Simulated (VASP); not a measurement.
ZrPtSe2S2 (an interface model): single point with LDA

System: ZrPtSe2S2 (an interface model).

```
S Zr Se Pt
1.0
     3.63953    0.00000    0.00000
    -1.81976    3.15192    0.00000
     0.00000    0.00000   23.52000
S Zr Se Pt
2 1 2 1
Direct
  0.33333 0.66667 0.32230
  0.66667 0.33333 0.44365
  0.00000 0.00000 0.38282
  0.00000 0.00000 0.56725
  0.33333 0.66667 0.67881
  0.66667 0.33333 0.62303
```

- Program: VASP 6.6.1
- Task: single point
- Functional: LDA
- Potentials or basis: VASP PAW LDA potentials, release 64 (S, Zr_sv, Se, Pt)
- Cutoff: 400 eV
- k mesh: 12 × 12 × 1
- Occupations: gaussian, width 0.04 eV
- Spin: no spin polarisation
- Dipole correction: yes
- Further INCAR settings: ALGO = Normal; EDIFF = 1e-06; NBANDS = 32; NELMDL = -8

```json
{
  "Largest force": "0.056 eV/Å",
  "Band gap on the k mesh": "0.42 eV (least direct gap 1.00 eV)"
}
```

Forces in eV/Å, atoms in the order of the input:
```
S    0.000  0.000 -0.019
S    0.000  0.000  0.016
Zr   0.000  0.000 -0.001
Se   0.000  0.000 -0.054
Se   0.000  0.000  0.056
Pt   0.000  0.000  0.002
```

Levels at points of the mesh, in eV from the valence-band top:
| k point | band 20 | band 21 | band 22 | band 23 | band 24 | band 25 | band 26 | band 27 |
| --- | --- | --- | --- | --- | --- | --- | --- | --- |
| (0.00, 0.00, 0.00) | -0.67 | -0.39 | -0.06 | -0.06 | 0.94 | 0.94 | 1.97 | 3.05 |
| (0.50, 0.00, 0.00) | -1.99 | -1.94 | -1.60 | -1.56 | 0.42 | 2.46 | 2.71 | 2.76 |

Wall time 3.3 min on 1 thread of Intel Xeon 8481C, with other jobs on the host, peak memory 0.31 GiB.

Caveat: spin-orbit coupling is left out, which moves the levels of the heavy elements.
